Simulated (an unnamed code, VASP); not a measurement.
**RbCl in VASP and in the unnamed code**

Contents of INCAR:

```
PREC = Accurate
ENCUT = 500
EDIFF = 1E-6
ISMEAR = 0
SIGMA = 0.1
LREAL = F
LASPH = T
NELM = 200
ALGO = Normal
ISIF = 2
LWAVE = F
LCHARG = T
LDAU = T
LDAUTYPE = 2
LDAUL = -1 1
LDAUU = 0 1
LDAUJ = 0 0
LDAUPRINT = 1
GGA = PS
LELF = T
LVHAR = T
NBANDS = 15
GGA_COMPAT = F
```

File KPOINTS:

```
regular mesh
0
Gamma
  4 4 4
```

POSCAR

```
RbCl
1.0
    0.0000000000      3.3087073290      3.3087073290
    3.3087073290      0.0000000000      3.3087073290
    3.3087073290      3.3087073290      0.0000000000
Rb Cl
1 1
Direct
    0.0000000000      0.0000000000      0.0000000000
    0.5000000000      0.5000000000      0.5000000000
```

Input for the unnamed code:

```yaml
crystal:
  lattice:
    - [0.0, 3.308707329, 3.308707329]
    - [3.308707329, 0.0, 3.308707329]
    - [3.308707329, 3.308707329, 0.0]
  atoms:
    - { symbol: Rb, position: [0.0, 0.0, 0.0] }
    - { symbol: Cl, position: [0.5, 0.5, 0.5] }
basis:
  ecutwfc: 420
kpoints:
  mp_grid: { grid: [4, 4, 4] }
hamiltonian:
  xc: pbesol
  hubbard: { sites: [{ species: Cl, l: p, u_eff: 1.0 }] }
scf:
  occupations: { method: gaussian, width: 0.1 }
output:
  forces: true
  stress: true
  eigenvalues: true
```

Alike in both runs: task single point; functional PBEsol; k mesh 4 × 4 × 4; occupations gaussian, width 0.1 eV; no spin polarisation; Hubbard terms Cl p U = 1.0 eV.

```csv
,VASP,unnamed code
version,VASP 6.6.1,unnamed code
potentials or method,"VASP PAW PBE potentials, release 64 (Rb_sv, Cl)","scalar-relativistic, plane waves, PAW"
plane-wave cutoff (eV),500,420
valence electrons in the cell,16,16
```

```tsv
	VASP	unnamed code	unnamed code less VASP
gap on the k mesh at the Fermi level (eV)	4.83	5.21	+0.382
least direct gap on the mesh (eV)	4.83	5.21	+0.382
pressure (GPa)	-0.5	-0.5	+0.04
```

VASP's potentials were made for PBE, not for PBEsol. The programs project onto different local orbitals, so the same U acts differently, and such runs can settle in different states.

Time and hardware:

|  | VASP | unnamed code |
| --- | --- | --- |
| wall time | not given | 3 s |
| run on | 1 core | 1 thread |
| processor | Intel Xeon 8259CL | not recorded |
| launch command | `mpirun -np 1 vasp_std > vasp.out` | `dft run input.yaml --threads 1 --pin off --max-ram 1331MiB --backend cpu --events-out ev --progress --plain --runs-dir out` |

Each run was timed once on a host shared with other jobs, which can slow it. A time includes anything else that the run computed. The unnamed code was a development build. These times show the scale of the cost.
